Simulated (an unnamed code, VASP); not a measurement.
## GaN: VASP beside the unnamed code

```
Ga N
1.0
     3.14779    0.00000    0.00000
    -1.57390    2.72607    0.00000
     0.00000    0.00000   21.32000
Ga N
1 1
Direct
  0.33333 0.66667 0.63885
  0.00000 0.00000 0.64068
```

Alike in both runs: task single point; functional PBEsol; dispersion D3(BJ); k mesh 12 × 12 × 1; occupations gaussian, width 0.04 eV; no spin polarisation.

|  | VASP | unnamed code |
| --- | --- | --- |
| version | VASP 6.6.1 | unnamed code |
| potentials or method | VASP PAW PBE potentials, release 64 (Ga_d, N), cutoff 520 eV | scalar-relativistic, plane waves, PAW |
| valence electrons in the cell | 18 | 18 |

The unnamed code gave:

| Quantity | Value |
| --- | --- |
| gap on the k mesh at the Fermi level (eV) | 2.51 |
| least direct gap on the mesh (eV) | 2.67 |
| rms of the force components (eV/Å) | 0.078 |

Task: Estimate VASP's values.

Result: gap on the k mesh at the Fermi level (eV): 2.52; least direct gap on the mesh (eV): 2.68; rms of the force components (eV/Å): 0.081.

VASP's potentials were made for PBE, not for PBEsol, and the unnamed code warns of the same on its side. Atom by atom the forces differ by 0.003 eV/Å (rms over components). The unnamed code's warnings: xc potential rough in thin density.

Run times:

- unnamed code: 3.4 s of wall time on 2 threads of an Intel Xeon Platinum 8375C (Ice Lake), started by `dft run input.yaml --threads 2 --pin off --max-ram 5120MiB --backend cpu --events-out ev --progress --plain --runs-dir out`.

Each run was timed once on a host shared with other jobs, which can slow it. A time includes anything else that the run computed. The unnamed code was a development build.
